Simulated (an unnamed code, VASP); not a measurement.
# MnS: VASP beside the unnamed code

File POSCAR:

```
MnS
1.0
    0.0000000000      3.2200000000      2.8000000000
    2.3800000000      0.0000000000      2.8000000000
    2.3800000000      3.2200000000      0.0000000000
Mn S
1 1
Direct
    0.0000000000      0.0000000000      0.0000000000
    0.7500000000      0.7500000000      0.7500000000
```

The input INCAR.step1:

```
SYSTEM = MnS
PREC     = Accurate       ! precision mode
ENCUT    = 520            ! plane-wave cutoff, eV
ISMEAR   = 0              ! smearing method
SIGMA    = 0.05           ! smearing width, eV
LREAL    = .False.        ! projectors in reciprocal space
LASPH    = .True.         ! aspherical terms in the spheres
NELM     = 150            ! most SCF steps
ISPIN    = 2              ! spin polarisation
MAGMOM   = 4.73 0.12      ! initial moments
LMAXMIX  = 4              ! l up to which the mixer works
NBANDS   = 20             ! bands
GGA      = PE             ! functional
ALGO     = Normal         ! electronic algorithm
EDIFF    = 1E-4           ! SCF threshold, eV
LWAVE    = .True.         ! write WAVECAR
LCHARG   = .False.        ! write CHGCAR
```

The input INCAR.step2:

```
SYSTEM = MnS
PREC     = Accurate       ! precision mode
ENCUT    = 520            ! plane-wave cutoff, eV
EDIFF    = 1E-6           ! SCF threshold, eV
ISMEAR   = 0              ! smearing method
SIGMA    = 0.05           ! smearing width, eV
LREAL    = .False.        ! projectors in reciprocal space
LASPH    = .True.         ! aspherical terms in the spheres
NELM     = 150            ! most SCF steps
ALGO     = Normal         ! electronic algorithm
ISIF     = 2              ! what is computed and relaxed
LWAVE    = .False.        ! write WAVECAR
LCHARG   = .True.         ! write CHGCAR
ISPIN    = 2              ! spin polarisation
MAGMOM   = 4.73 0.12      ! initial moments
LORBIT   = 11             ! projections on sites
LMAXMIX  = 4              ! l up to which the mixer works
METAGGA  = R2SCAN         ! meta-GGA
LMIXTAU  = .True.       
LELF     = .True.         ! ELF
LVHAR    = .True.       
NBANDS   = 20             ! bands
ISTART   = 1
```

KPOINTS

```
regular mesh
0
Gamma
  10 10 10
  0 0 0
```

Input for the unnamed code:

```yaml
crystal:
  lattice:
    - [0.0, 3.22, 2.8]
    - [2.38, 0.0, 2.8]
    - [2.38, 3.22, 0.0]
  atoms:
    - { symbol: Mn, position: [0.0, 0.0, 0.0], spin: 4.73 }
    - { symbol: S, position: [0.75, 0.75, 0.75], spin: 0.12 }
basis:
  ecutwfc: 500
kpoints:
  mp_grid: { grid: [10, 10, 10] }
hamiltonian:
  xc: r2scan
scf:
  occupations: { method: gaussian, width: 0.05 }
output:
  forces: true
  stress: true
  eigenvalues: true
  populations: true
  write_density: true
  write_potential: true
  elf: true
  volumetric_format: npy
magnetization:
  spin_polarized: true
```

Change from the starting cell: strain -0.1500 x Voigt [1, -1, 0, 0, 0, 0], atoms carried along.

Alike in both runs: task single point; functional r2SCAN; k mesh 10 × 10 × 10; occupations gaussian, width 0.05 eV; collinear spin.

```csv
,VASP,unnamed code
version,VASP 6.6.1,unnamed code
potentials or method,"VASP PAW PBE potentials, release 64 (Mn_pv, S)","scalar-relativistic, plane waves, PAW"
plane-wave cutoff (eV),520,500
valence electrons in the cell,19,21
```

```csv
,VASP,unnamed code,unnamed code less VASP
gap on the k mesh at the Fermi level (eV),0.37,0.37,+0.001
least direct gap on the mesh (eV),1.00,1.00,0.000
pressure (GPa),1.0,1.0,-0.06
"traceless stress, the component that is largest in VASP (GPa)",-4.41,-4.47,-0.063
net moment per atom (μB),2.50,2.50,0.000
size of the moment on the site where the two differ most (μB),4.46,4.32,-0.148
```

VASP's potentials were made for PBE, not for r2SCAN. Site moments also hang on the region over which each program counts them. With one functional, cell and mesh, what is left measures potentials, basis and numerics. VASP's potentials hold 19 valence electrons a cell and the unnamed code's 21, so a difference there can come from the potentials and not from the codes. The unnamed code's warnings: stability check not made.

Cost of the runs:

|  | VASP | unnamed code |
| --- | --- | --- |
| wall time | not given | 117 s |
| run on | 1 core | 1 thread |
| processor | Intel Xeon 8259CL | Arm Neoverse V1 |
| launch command | `mpirun -np 1 vasp_std > vasp.out` | `dft run input.yaml --threads 1 --pin off --max-ram 2560MiB --backend cpu --events-out ev --progress --plain --runs-dir out` |

Each time is that of a single run on a host shared with other jobs, which can slow it. A run may also have computed things that aren't shown. The unnamed code was a development build.
